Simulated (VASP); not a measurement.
Write the native input for VASP 6.6.1 that does the following.

```
Task                   : relaxation of volume and atoms at fixed shape
Functional             : LDA
Potentials or basis    : VASP PAW LDA potentials, release 64 (Au, Tc_pv)
Cutoff                 : 500 eV
k mesh                 : 5 × 5 × 5
Occupations            : fermi-dirac, width 0.1 eV
Spin                   : no spin polarisation
Dipole correction      : no
Further INCAR settings : ALGO = Normal; EDIFF = 1e-07; IBRION = 2; EDIFFG = -0.01; NSW = 80; ISIF = 8
```

The structure of Tc3Au lies in POSCAR:

```
Tc3Au
1.0
    3.9050000000      0.0000000000      0.0000000000
    0.0000000000      3.9050000000      0.0000000000
    0.0000000000      0.0000000000      3.9050000000
Au Tc
1 3
Direct
    0.0000000000      0.0000000000      0.0000000000
    0.0000000000      0.5000000000      0.5000000000
    0.5000000000      0.0000000000      0.5000000000
    0.5000000000      0.5000000000      0.0000000000
```

The input as run:

INCAR

```
SYSTEM = Tc3Au
PREC = Accurate
ENCUT = 500
EDIFF = 1E-7
ISMEAR = -1
SIGMA = 0.1
LREAL = .FALSE.
LASPH = .TRUE.
NELM = 120
ALGO = Normal
ISIF = 8
LWAVE = .FALSE.
LCHARG = .FALSE.
IBRION = 2
NSW = 80
EDIFFG = -0.01
GGA_COMPAT = .FALSE.
NELMIN = 4
```

KPOINTS

```
regular mesh
0
G
  5 5 5
  0 0 0
```

Potentials or basis: VASP PAW LDA potentials, release 64 (Au, Tc_pv).

Run with:

```console
$ cat potpaw_LDA.64/Au/POTCAR potpaw_LDA.64/Tc_pv/POTCAR > POTCAR
$ mpirun -np 1 vasp_std > vasp.out
```

It gave:

| Property | Result |
| --- | --- |
| Relaxed volume | 14.26 Å³/atom |
| Relaxed cell | a = 3.850 Å, b = 3.850 Å, c = 3.850 Å, α = 90.00°, β = 90.00°, γ = 90.00° |
| Space group after relaxing (to 0.1 Å) | Pm-3m (No. 221) |
| Energy gained by relaxing | 24.9 meV/atom |
| Ionic steps | 7 |
| Pressure after relaxing | 0.0 GPa |
| Band gap on the k mesh | zero (bands 25 and 26 overlap by 2.10 eV) |

Caveat: spin-orbit coupling is left out, which moves the levels of the heavy elements.

Wall time 88 s on 1 thread of Intel Xeon 8481C, with other jobs on the host, peak memory 0.15 GiB.
